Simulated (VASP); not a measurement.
Write the native input for VASP 6.6.1 that does the following.

```yaml
Task: single point
Functional: revPBE
Dispersion: D3(BJ)
Potentials_or_basis: VASP PAW PBE potentials, release 64 (K_sv, Zn, F)
Cutoff: 600 eV
k_mesh: 4 × 4 × 4
Occupations: gaussian, width 0.01 eV
Spin: no spin polarisation
Dipole_correction: no
Further_INCAR_settings: ALGO = Normal; EDIFF = 1e-06; NBANDS = 29
```

The structure of KZnF3 lies in POSCAR:

```
KZnF3
1.0
    4.1279822569      0.0000000000      0.0000000000
    0.0000000000      4.1279822569      0.0000000000
    0.0000000000      0.0000000000      4.1279822569
K Zn F
1 1 3
Direct
    0.0000000000      0.0000000000      0.0000000000
    0.5000000000      0.5000000000      0.5000000000
    0.5000000000      0.5000000000      0.0000000000
    0.0000000000      0.5000000000      0.5000000000
    0.5000000000      0.0000000000      0.5000000000
```

The input as run:

INCAR

```
SYSTEM = KZnF3
  PREC = Accurate
  ENCUT = 600
  EDIFF = 1E-6
  ISMEAR = 0
  SIGMA = 0.01
  LREAL = .FALSE.
  LASPH = .TRUE.
  NELM = 120
  ALGO = Normal
  ISIF = 2
  LWAVE = .FALSE.
  LCHARG = .FALSE.
  GGA = RE
  IVDW = 12
  NBANDS = 29
  GGA_COMPAT = .FALSE.
```

KPOINTS

```
regular mesh
0
G
  4 4 4
  0 0 0
```

Potentials or basis: VASP PAW PBE potentials, release 64 (K_sv, Zn, F).

Run with:

```bash
$ cat potpaw_PBE.64/K_sv/POTCAR potpaw_PBE.64/Zn/POTCAR potpaw_PBE.64/F/POTCAR > POTCAR
$ mpirun -np 1 vasp_std > vasp.out
```

Results of the run:

| Item | Value |
| --- | --- |
| Pressure | 0.1 GPa |
| Band gap on the k mesh | 3.79 eV (least direct gap 5.33 eV) |
| Dispersion energy per atom | -0.285 eV |

Caveat: the PAW data sets were made with another functional, which shifts forces and pressure a little.

Run time: 36 s on 1 thread of Intel Xeon 8481C, on a shared host, peak memory 0.22 GiB.
